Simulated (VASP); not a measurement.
# MgZrH4 (P6/mmm) in VASP: notebook

MgZrH4 is run at these levels: PBE; tasks: relaxation of cell and atoms.

All numbers are computed with VASP 6.6.1; they aren't measurements. Logs are shortened: lines on timing, memory, paths and dates and some standing lists are left out, and cuts for length are marked.

## 1. The cell of the first run

It takes space group P6/mmm (No. 191, hexagonal). The conventional cell has a = 3.086 Å, b = 3.086 Å, c = 6.710 Å, α = 90.00°, β = 90.00°, γ = 120.00°. Mg (site symmetry 6/mmm) has 12 H at 2.50 Å and 6 Mg at 3.09 Å and 2 Zr at 3.36 Å within 3.4 Å. Within 3.2 Å of Zr (site symmetry 6/mmm) lie 12 H at 2.39 Å and 6 Zr at 3.09 Å. Within 2.4 Å of H (site symmetry 3m) lie 3 H at 1.78 Å and 3 Zr at 2.39 Å.

The cell was generated, and may not be a known phase.

## 2. Relaxation of cell and atoms, PBE

Contents of INCAR:

```
SYSTEM = MgZrH4
PREC = Accurate
ENCUT = 600
EDIFF = 1E-7
ISMEAR = 0
SIGMA = 0.15
LREAL = .FALSE.
LASPH = .TRUE.
NELM = 120
ALGO = Normal
ISIF = 3
LWAVE = .FALSE.
LCHARG = .FALSE.
GGA = PE
IBRION = 2
NSW = 36
EDIFFG = -0.08
GGA_COMPAT = .FALSE.
NELMIN = 4
```

Contents of KPOINTS:

```
regular mesh
0
G
  4 4 2
  0 0 0
```

Contents of POSCAR:

```
MgZrH4
1.0
    3.0858334500      0.0000000000      0.0000000000
   -1.5429167300      2.6724101600      0.0000000000
    0.0000000000      0.0000000000      6.7104487400
Mg Zr H
1 1 4
Direct
    0.0000000000      0.0000000000      0.0000000000
    0.0000000000      0.0000000000      0.5000000000
    0.3333333300      0.6666666700      0.7377485600
    0.3333333300      0.6666666700      0.2622514400
    0.6666666700      0.3333333300      0.7377485600
    0.6666666700      0.3333333300      0.2622514400
```

Potentials or basis: VASP PAW PBE potentials, release 64 (Mg, Zr_sv, H).

Run with:

```sh
$ cat potpaw_PBE.64/Mg/POTCAR potpaw_PBE.64/Zr_sv/POTCAR potpaw_PBE.64/H/POTCAR > POTCAR
$ mpirun -np 1 vasp_std > vasp.out
```

OUTCAR:

```text
SYSTEM = MgZrH4
   PREC = Accurate
   ENCUT = 600
   EDIFF = 1E-7
   ISMEAR = 0
   LREAL = .FALSE.
   LASPH = .TRUE.
   NELM = 120
   ISIF = 3
   GGA = PE
   IBRION = 2
   NSW = 36
   EDIFFG = -0.08
   NELMIN = 4

 ion  position               nearest neighbor table
   1  0.000  0.000  0.000-   2 3.36   2 3.36
   2  0.000  0.000  0.500-   3 2.39   4 2.39   5 2.39   6 2.39   5 2.39   6 2.39   3 2.39   4 2.39
                             5 2.39   6 2.39   3 2.39   4 2.39   1 3.36   1 3.36
   3  0.333  0.667  0.738-   2 2.39   2 2.39   2 2.39
   4  0.333  0.667  0.262-   2 2.39   2 2.39   2 2.39
   5  0.667  0.333  0.738-   2 2.39   2 2.39   2 2.39
   6  0.667  0.333  0.262-   2 2.39   2 2.39   2 2.39

  LATTYP: Found a hexagonal cell.
 ALAT       =     3.0858334500
 C/A-ratio  =     2.1745984833

  Lattice vectors:

 A1 = (   3.0858334500,   0.0000000000,   0.0000000000)
 A2 = (  -1.5429167300,   2.6724101600,   0.0000000000)
 A3 = (   0.0000000000,   0.0000000000,   6.7104487400)

Analysis of symmetry for initial positions (statically):
=====================================================================
 Subroutine PRICEL returns:
 Original cell was already a primitive cell.

 Routine SETGRP: Setting up the symmetry group for a
 hexagonal supercell.

 Subroutine GETGRP returns: Found 24 space group operations
 (whereof 24 operations were pure point group operations)
 out of a pool of 24 trial point group operations.

The static configuration has the point symmetry D_6h.

Analysis of symmetry for dynamics (positions and initial velocities):
=====================================================================
 Subroutine PRICEL returns:
 Original cell was already a primitive cell.

 Routine SETGRP: Setting up the symmetry group for a
 hexagonal supercell.

 Subroutine GETGRP returns: Found 24 space group operations
 (whereof 24 operations were pure point group operations)
 out of a pool of 24 trial point group operations.

The dynamic configuration has the point symmetry D_6h.

 Subroutine INISYM returns: Found 24 space group operations
 (whereof 24 operations are pure point group operations),
 and found     1 'primitive' translations

----------------------------------------------------------------------------------------

                                     Primitive cell

  volume of cell :      55.3385

  direct lattice vectors                    reciprocal lattice vectors
     3.085833450  0.000000000  0.000000000     0.324061559  0.187097029  0.000000000
    -1.542916730  2.672410160  0.000000000     0.000000000  0.374194057  0.000000000
     0.000000000  0.000000000  6.710448740     0.000000000  0.000000000  0.149021331

  length of vectors
     3.085833450  3.085833453  6.710448740     0.374194057  0.374194057  0.149021331

  position of ions in fractional coordinates (direct lattice)
     0.000000000  0.000000000  0.000000000
     0.000000000  0.000000000  0.500000000
     0.333333330  0.666666670  0.737748560
     0.333333330  0.666666670  0.262251440
     0.666666670  0.333333330  0.737748560
     0.666666670  0.333333330  0.262251440

  ion indices of the primitive-cell ions
   primitive index   ion index
                 1           1
                 2           2
                 3           3
                 4           4
                 5           5
                 6           6

----------------------------------------------------------------------------------------

 KPOINTS: regular mesh

Automatic generation of k-mesh.
 Grid dimensions read from file:
 generate k-points for:    4    4    2

 Generating k-lattice:

  Cartesian coordinates                     Fractional coordinates (reciprocal lattice)
     0.081015390  0.046774257  0.000000000     0.250000000  0.000000000  0.000000000
     0.000000000  0.093548514  0.000000000     0.000000000  0.250000000  0.000000000
     0.000000000  0.000000000  0.074510665     0.000000000  0.000000000  0.500000000

  Length of vectors
     0.093548514  0.093548514  0.074510665

  Shift w.r.t. Gamma in fractional coordinates (k-lattice)
     0.000000000  0.000000000  0.000000000

 Subroutine IBZKPT returns following result:
 ===========================================

 Found      8 irreducible k-points:

 Following reciprocal coordinates:
            Coordinates               Weight
  0.000000  0.000000  0.000000      1.000000
  0.250000  0.000000  0.000000      6.000000
  0.500000  0.000000  0.000000      3.000000
  0.250000  0.250000  0.000000      6.000000
  0.000000  0.000000  0.500000      1.000000
  0.250000  0.000000  0.500000      6.000000
  0.500000  0.000000  0.500000      3.000000
  0.250000  0.250000  0.500000      6.000000
   k-points           NKPTS =      8   k-points in BZ     NKDIM =      8   number of bands    NBANDS=     13
   number of dos      NEDOS =    301   number of ions     NIONS =      6
   total plane-waves  NPLWV =  42336
   dimension x,y,z NGX =    28 NGY =   28 NGZ =   54
   dimension x,y,z NGXF=    56 NGYF=   56 NGZF=  108
   ions per type =               1   1   4
   NGX,Y,Z   is equivalent  to a cutoff of  15.08, 15.08, 13.38 a.u.
   NGXF,Y,Z  is equivalent  to a cutoff of  30.17, 30.17, 26.76 a.u.
 SYSTEM =  MgZrH4
   PREC   = accura    normal or accurate (medium, high low for compatibility)
   ISTART =      0    job   : 0-new  1-cont  2-samecut
   ICHARG =      2    charge: 1-file 2-atom 10-const
   ISPIN  =      1    spin polarized calculation?
   LNONCOLLINEAR =      F non collinear calculations
   LSORBIT =      F    spin-orbit coupling
   LASPH  =      T    aspherical Exc in radial PAW
   ENCUT  =  600.0 eV  44.10 Ry    6.64 a.u.   6.16  6.16 13.40*2*pi/ulx,y,z
   NELM   =    120;   NELMIN=  4; NELMDL= -5     # of ELM steps
   EDIFF  = 0.1E-06   stopping-criterion for ELM
   LREAL  =      F    real-space projection
   EDIFFG = -.8E-01   stopping-criterion for IOM
   NSW    =     36    number of steps for IOM
   IBRION =      2    ionic relax: 0-MD 1-quasi-New 2-CG
   NFREE  =      1    steps in history (QN), initial steepest desc. (CG)
   ISIF   =      3    stress and relaxation
   ISYM   =      2    0-nonsym 1-usesym 2-fastsym
   POTIM  = 0.5000    time-step for ionic-motion
   TEBEG  =    0.0;   TEEND  =   0.0 temperature during run
   PSTRESS=    0.0 pullay stress
   NELECT =      18.0000    total number of electrons
   NUPDOWN=      -1.0000    fix difference up-down
   EMIN   =  10.00;   EMAX   =-10.00  energy-range for DOS
   EFERMI =   0.00;   METHOD = LEGACY
   ISMEAR =     0;   SIGMA  =   0.15  broadening in eV -4-tet -1-fermi 0-gaus
   EFERMI_NEDOS =   21; number of points for ismear=-14 and -15
   IALGO  =     38    algorithm
   IMIX   =      4    mixing-type and parameters
     AMIX     =   0.40;   BMIX     =  1.00
     AMIX_MAG =   1.60;   BMIX_MAG =  1.00
  volume/ion in A,a.u.               =       9.22        62.24
  Fermi-wavevector in a.u.,A,eV,Ry     =   1.125874  2.127594 17.246652  1.267593
  Thomas-Fermi vector in A             =   2.262554
   LORBIT       =      0    0 simple, 1 ext, 2 COOP (PROOUT), +10 PAW based schemes
   GGA     = PE    functional components
   LHFCALC =     F    Hartree Fock is set to
   AEXX    =    0.0000 exact exchange contribution
   IVDW    =     0    specifies the selected vdW correction
   LEPSILON=     F    determine dielectric tensor
   LRPA    =     F    only Hartree local field effects (RPA)
 conjugate gradient relaxation of ions
 non-spin polarized calculation
 Gauss-broadening in eV      SIGMA  =   0.15
  energy-cutoff  :      600.00
  volume of cell :       55.34
 maximum number of plane-waves:      1874
 NGX is ok and might be reduce to    28

--------------------------------------- Ionic step        1  -------------------------------------------

 number of electron      18.0000000 magnetization

 Free energy of the ion-electron system (eV)
  ---------------------------------------------------
  ext. energy  EPLUGINS =         0.00000000
  ---------------------------------------------------
  free energy    TOTEN  =       -22.19043759 eV

  energy without entropy =      -22.15289376  energy(sigma->0) =      -22.17166568

------------------------ aborting loop because EDIFF is reached ----------------------------------------

  FORCE on cell =-STRESS in cart. coord.  units (eV):
  Direction    XX          YY          ZZ          XY          YZ          ZX
  --------------------------------------------------------------------------------------
  -------------------------------------------------------------------------------------
  Total        0.6343297      0.6343297     -5.2777763     -0.0000000     -0.0000000      0.0000000
  in kB       18.3653187     18.3653187   -152.8038854     -0.0000000     -0.0000000      0.0000000
  external PRESSURE =     -38.6910827 kB  Pullay stress =       0.0000000 kB
[... 101 lines left out ...]
  FREE ENERGIE OF THE ION-ELECTRON SYSTEM (eV)
  ---------------------------------------------------
  free  energy   TOTEN  =       -23.0339310067 eV

  energy  without entropy=      -23.0038258039  energy(sigma->0) =      -23.01887841

 E-fermi :   5.7618     XC(G=0): -10.1663

 val. band max:        5.7138769045   @ k =   0.2500   0.0000   0.0000
 cond. band min:       5.9319940766   @ k =   0.0000   0.0000   0.0000
 fundamental gap:      0.2181171721
 Fermi energy:         5.7618013384

 k-point     1 :       0.0000    0.0000    0.0000
  band No.  band energies     occupation
      1     -43.4020      2.00000
      2     -21.4083      2.00000
      3     -21.2107      2.00000
      4     -21.2107      2.00000
      5      -4.3303      2.00000
      6      -1.1759      2.00000
      7       1.5965      2.00000
      8       5.9320      0.10858
      9       5.9320      0.10858
     10       6.7716      0.00000
     11       7.0126      0.00000
     12       8.2629      0.00000
     13       8.2629      0.00000
[... 97 lines left out ...]
 k-point     8 :       0.2500    0.2500    0.5000
  band No.  band energies     occupation
      1     -43.3228      2.00000
      2     -21.7689      2.00000
      3     -21.5006      2.00000
      4     -21.2681      2.00000
      5      -0.7858      2.00000
      6      -0.6026      2.00000
      7       0.9200      2.00000
      8       2.1845      2.00000
      9       5.5844      1.90549
     10       5.6570      1.67706
     11       8.5442      0.00000
     12       8.6283      0.00000
     13       9.7194      0.00000

[... ionic steps 4 to 7 ...]

--------------------------------------- Ionic step        8  -------------------------------------------

 number of electron      18.0000000 magnetization

------------------------ aborting loop because EDIFF is reached ----------------------------------------

  FORCE on cell =-STRESS in cart. coord.  units (eV):
  Direction    XX          YY          ZZ          XY          YZ          ZX
  --------------------------------------------------------------------------------------
  -------------------------------------------------------------------------------------
  Total       -0.5731739     -0.5731739      0.3327825      0.0000000      0.0000000     -0.0000000
  in kB      -15.9867182    -15.9867182      9.2818255      0.0000000      0.0000000     -0.0000000
  external PRESSURE =      -7.5638703 kB  Pullay stress =       0.0000000 kB
[... 65 lines left out ...]
  energy  without entropy=      -23.3795438729  energy(sigma->0) =      -23.40244559

--------------------------------------- Ionic step       10  -------------------------------------------

 number of electron      18.0000000 magnetization

 Free energy of the ion-electron system (eV)
  ---------------------------------------------------
  ext. energy  EPLUGINS =         0.00000000
  ---------------------------------------------------
  free energy    TOTEN  =       -23.51536199 eV

  energy without entropy =      -23.47034256  energy(sigma->0) =      -23.49285227

 E-fermi :   5.2723     XC(G=0):  -9.8375

 val. band max:        5.2390410264   @ k =   0.0000   0.0000   0.5000
 cond. band min:       5.2978634015   @ k =   0.2500   0.0000   0.0000
 fundamental gap:      0.0588223751
 Fermi energy:         5.2723325311

 k-point     1 :       0.0000    0.0000    0.0000
  band No.  band energies     occupation
      1     -43.9549      2.00000
      2     -22.0790      2.00000
      3     -21.6746      2.00000
      4     -21.6746      2.00000
      5      -4.9505      2.00000
      6      -1.5550      2.00000
      7       0.4838      2.00000
      8       5.2372      1.25938
      9       5.2372      1.25938
     10       5.4427      0.10832
     11       5.9531      0.00000
     12       7.8363      0.00000
     13       7.8363      0.00000
[... 143 lines left out ...]
  FREE ENERGIE OF THE ION-ELECTRON SYSTEM (eV)
  ---------------------------------------------------
  free  energy   TOTEN  =       -23.5153619915 eV

  energy  without entropy=      -23.4703425569  energy(sigma->0) =      -23.49285227

 reached required accuracy - stopping structural energy minimisation
```

Run time: 3.6 min. Hardware: 1 thread of Intel Xeon 8481C, shared host; peak memory 0.2 GiB.

Results:

| Quantity | Value |
| --- | --- |
| Free energy | -23.5154 eV |
| Relaxed volume | 9.85 Å³/atom |
| Relaxed cell | a = 3.219 Å, b = 3.219 Å, c = 6.585 Å, α = 90.00°, β = 90.00°, γ = 120.00° |
| Space group after relaxing (to 0.1 Å) | P6/mmm (No. 191) |
| Energy gained by relaxing | 220.8 meV/atom |
| Ionic steps | 10 |
| Pressure after relaxing | 0.6 GPa |
| Largest force after relaxing | 0.029 eV/Å |
| Band gap on the k mesh | zero (bands 9 and 10 overlap by 0.06 eV) |

Forces on the atoms (eV/Å):
```
Mg   0.000  0.000  0.000
Zr   0.000  0.000  0.000
H    0.000  0.000  0.029
H    0.000  0.000 -0.029
H    0.000  0.000  0.029
H    0.000  0.000 -0.029
```

Step by step:
| step | energy change (eV) | largest force (eV/Å) | pressure (GPa) | volume (Å³) |
| --- | --- | --- | --- | --- |
| 1 | 0.0000 | 1.0524 | -3.87 | 55.34 |
| 2 | -0.4096 | 0.9567 | -1.13 | 53.53 |
| 3 | -0.8435 | 0.2241 | 10.96 | 48.65 |
| 4 | -0.8677 | 0.4178 | 7.82 | 49.62 |
| 5 | -1.0358 | 0.3254 | 1.76 | 53.03 |
| 6 | -1.0529 | 0.2814 | -0.50 | 54.66 |
| 7 | -1.1271 | 0.2743 | -0.79 | 55.37 |
| 8 | -1.2916 | 0.1607 | -0.76 | 57.44 |
| 9 | -1.2349 | 0.2925 | 3.19 | 61.27 |
| 10 | -1.3249 | 0.0287 | 0.63 | 59.08 |

Final structure:
```yaml
crystal:
  lattice:
    - [3.21872, 0.00000, 0.00000]
    - [-1.60936, 2.78749, 0.00000]
    - [0.00000, 0.00000, 6.58525]
  atoms:
    - { symbol: Mg, position: [0.00000, 0.00000, 0.00000] }
    - { symbol: Zr, position: [0.00000, 0.00000, 0.50000] }
    - { symbol: H, position: [0.33333, 0.66667, 0.66022] }
    - { symbol: H, position: [0.33333, 0.66667, 0.33978] }
    - { symbol: H, position: [0.66667, 0.33333, 0.66022] }
    - { symbol: H, position: [0.66667, 0.33333, 0.33978] }
```

Caveat: the k points lie up to 0.56 Å⁻¹ apart in the final cell.

## 3. Relaxation of cell and atoms, PBE

This run uses another cell than the first one, of 12.95 Å³/atom.

Contents of INCAR:

```
SYSTEM = MgZrH4
  ALGO = Normal
  EDIFF = 1E-7
  EDIFFG = -0.08
  ENCUT = 600
  GGA = PE
  GGA_COMPAT = .FALSE.
  IBRION = 2
  ISIF = 3
  ISMEAR = 0
  LASPH = .TRUE.
  LCHARG = .FALSE.
  LREAL = .FALSE.
  LWAVE = .FALSE.
  NELM = 120
  NELMIN = 4
  NSW = 36
  PREC = Accurate
  SIGMA = 0.15
```

Contents of KPOINTS:

```
k-points
0
G
  4 4 2
  0 0 0
```

Contents of POSCAR:

```
MgZrH4
1.0
    3.6307374300      0.0000000000      0.0000000000
   -1.8153687100      3.1443108500      0.0000000000
    0.0000000000      0.0000000000      6.8074943900
Mg Zr H
1 1 4
Direct
    0.0000000000      0.0000000000      0.0000000000
    0.0000000000      0.0000000000      0.5000000000
    0.3333333300      0.6666666700      0.0000000000
    0.6666666700      0.3333333300      0.0000000000
    0.0000000000      0.0000000000      0.2115292900
    0.0000000000      0.0000000000      0.7884707100
```

Potentials or basis: VASP PAW PBE potentials, release 64 (Mg, Zr_sv, H).

Run with:

```sh
$ cat potpaw_PBE.64/Mg/POTCAR potpaw_PBE.64/Zr_sv/POTCAR potpaw_PBE.64/H/POTCAR > POTCAR
$ mpirun -np 1 vasp_std > vasp.out
```

Run time: 4.8 min. Hardware: 1 thread of Intel Xeon (Emerald Rapids), shared host; peak memory 0.22 GiB.

It converged, with:

```
Free energy                           : -21.1383 eV
Relaxed volume                        : 12.50 Å³/atom
Relaxed cell                          : a = 3.335 Å, b = 3.335 Å, c = 7.785 Å, α = 90.00°, β = 90.00°, γ = 120.00°
Space group after relaxing (to 0.1 Å) : P6/mmm (No. 191)
Energy gained by relaxing             : 299.0 meV/atom
Ionic steps                           : 9
Pressure after relaxing               : -0.3 GPa
Largest force after relaxing          : 0.040 eV/Å
Band gap on the k mesh                : zero (bands 9 and 10 overlap by 1.54 eV)
```

Forces on the atoms (eV/Å):
```
Mg   0.000  0.000  0.000
Zr   0.000  0.000  0.000
H    0.000  0.000  0.000
H    0.000  0.000  0.000
H    0.000  0.000 -0.040
H    0.000  0.000  0.040
```

Stress tensor (GPa, compression positive):
```
 0.01  0.00  0.00
 0.00  0.01  0.00
 0.00  0.00 -0.91
```

The path:
```csv
step,energy change (eV),largest force (eV/Å),pressure (GPa),volume (Å³)
1,0.0000,4.5882,4.13,77.72
2,-1.5864,0.1482,-2.25,81.12
3,-1.6085,0.3593,-2.44,81.42
4,-1.6156,0.7188,-2.63,81.99
5,-1.6179,0.6326,-2.59,81.84
6,-1.7450,0.2128,-2.36,79.29
7,-1.7761,0.0393,-1.90,77.48
8,-1.7764,0.0600,-1.85,77.32
9,-1.7939,0.0398,-0.29,75.01
```

Final structure:
```xyz
6
Lattice="3.3354 0.0000 0.0000 -1.6677 2.8885 0.0000 0.0000 0.0000 7.7854" Properties=species:S:1:pos:R:3 pbc="T T T"
Mg    3.3354    0.0000    0.0000
Zr    3.3354    0.0000    3.8927
H     0.0000    1.9257    0.0000
H     1.6677    0.9628    0.0000
H     0.0000    0.0000    1.9203
H     3.3354    0.0000    5.8651
```

Levels at points of the mesh, in eV from the Fermi level:
| k point | band 4 | band 5 | band 6 | band 7 | band 8 | band 9 | band 10 | band 11 | band 12 | band 13 |
| --- | --- | --- | --- | --- | --- | --- | --- | --- | --- | --- |
| (0.00, 0.00, 0.00) | -26.92 | -8.42 | -4.30 | -3.74 | -2.49 | 1.14 | 1.14 | 2.84 | 3.12 | 3.12 |
| (0.50, 0.00, 0.00) | -27.04 | -5.13 | -4.24 | -2.01 | -1.87 | -1.50 | -0.40 | 1.94 | 2.45 | 4.40 |
| (0.00, 0.00, 0.50) | -26.92 | -8.35 | -5.14 | -2.68 | -2.42 | 1.14 | 1.14 | 2.84 | 3.12 | 3.12 |
| (0.50, 0.00, 0.50) | -27.04 | -5.14 | -3.72 | -3.41 | -1.50 | -0.88 | -0.24 | 1.63 | 2.45 | 4.40 |

Caveat: the k points lie up to 0.54 Å⁻¹ apart in the final cell, too coarse for converged energies and pressures of a metal; the relaxation stopped at a loose force limit of 0.08 eV/Å, so its end isn't a converged minimum.

The gap in the log of VASP goes by the Fermi energy; the results here count the filled bands.